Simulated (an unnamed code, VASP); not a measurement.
## Os3Pd in VASP and in the unnamed code

File INCAR:

```
SYSTEM = Os3Pd
PREC     = Accurate       ! precision mode
ENCUT    = 600            ! plane-wave cutoff, eV
EDIFF    = 1E-7           ! SCF threshold, eV
ISMEAR   = 0              ! smearing method
SIGMA    = 0.1            ! smearing width, eV
LREAL    = .FALSE.        ! projectors in reciprocal space
LASPH    = .TRUE.         ! aspherical terms in the spheres
NELM     = 80             ! most SCF steps
ALGO     = Fast           ! electronic algorithm
ISIF     = 3              ! what is computed and relaxed
LWAVE    = .FALSE.        ! write WAVECAR
LCHARG   = .FALSE.        ! write CHGCAR
GGA      = PE             ! functional
IBRION   = 2              ! ionic algorithm
NSW      = 100            ! ionic steps
EDIFFG   = -0.01          ! ionic threshold
```

The input KPOINTS:

```
Automatic mesh
0
G
  16 16 16
  0 0 0
```

POSCAR

```
Os3Pd
1.0
   -1.9236659703      1.9236659703      3.9007993375
    1.9236659703     -1.9236659703      3.9007993375
    1.9236659703      1.9236659703     -3.9007993375
Pd Os
1 3
Direct
    0.0000000000      0.0000000000      0.0000000000
    0.5000000000      0.5000000000      0.0000000000
    0.2500000000      0.7500000000      0.5000000000
    0.7500000000      0.2500000000      0.5000000000
```

Input for the unnamed code:

```yaml
crystal:
  lattice:
    - [-1.9236659703, 1.9236659703, 3.9007993375]
    - [1.9236659703, -1.9236659703, 3.9007993375]
    - [1.9236659703, 1.9236659703, -3.9007993375]
  atoms:
    - { symbol: Pd, position: [0.0, 0.0, 0.0] }
    - { symbol: Os, position: [0.5, 0.5, 0.0] }
    - { symbol: Os, position: [0.25, 0.75, 0.5] }
    - { symbol: Os, position: [0.75, 0.25, 0.5] }
basis:
  ecutwfc: 420
kpoints:
  mp_grid: { grid: [16, 16, 16] }
hamiltonian:
  xc: pbe
scf:
  occupations: { method: gaussian, width: 0.1 }
output:
  forces: true
  stress: true
  eigenvalues: true
relax:
  adjacent_minimum: "off"
  f_tol: 0.01
  max_steps: 80
  cell: { stress_tol: 0.05 }
```

Alike in both runs: task relaxation of cell and atoms; functional PBE; k mesh 16 × 16 × 16; occupations gaussian, width 0.1 eV; no spin polarisation.

|  | VASP | unnamed code |
| --- | --- | --- |
| version | VASP 6.6.1 | unnamed code |
| potentials or method | VASP PAW PBE potentials, release 64 (Pd, Os) | scalar-relativistic, plane waves, PAW |
| plane-wave cutoff (eV) | 600 | 420 |
| valence electrons in the cell | 34 | 66 |

VASP gave:

```
gap on the k mesh at the Fermi level, each at its own relaxed structure (eV)  : none
relaxed volume (Å³/atom)                                                      : 14.43
relaxed length of the cell vector where the two differ most in proportion (Å) : 4.760
```

Problem. What did the unnamed code give for the same quantities?

Solution. gap on the k mesh at the Fermi level, each at its own relaxed structure (eV): none; relaxed volume (Å³/atom): 14.45; relaxed length of the cell vector where the two differ most in proportion (Å): 4.761.

A gap of «none» marks a metal or a gap that the smearing closes. VASP's potentials hold 34 valence electrons a cell and the unnamed code's 66, so a difference there can come from the potentials and not from the codes.

Spin-orbit coupling is off throughout.

How long it took:

- unnamed code: 115 s of wall time on 1 thread of an Intel Xeon Platinum 8488C (Sapphire Rapids), started by `dft run input.yaml --threads 1 --pin off --max-ram 2560MiB --backend cpu --events-out ev --progress --plain --runs-dir out`.

Each run was timed once on a shared host, so it is rough. The unnamed code's time covers its whole relaxation, of 4 steps. The unnamed code was a development build. These times show the scale of the cost.
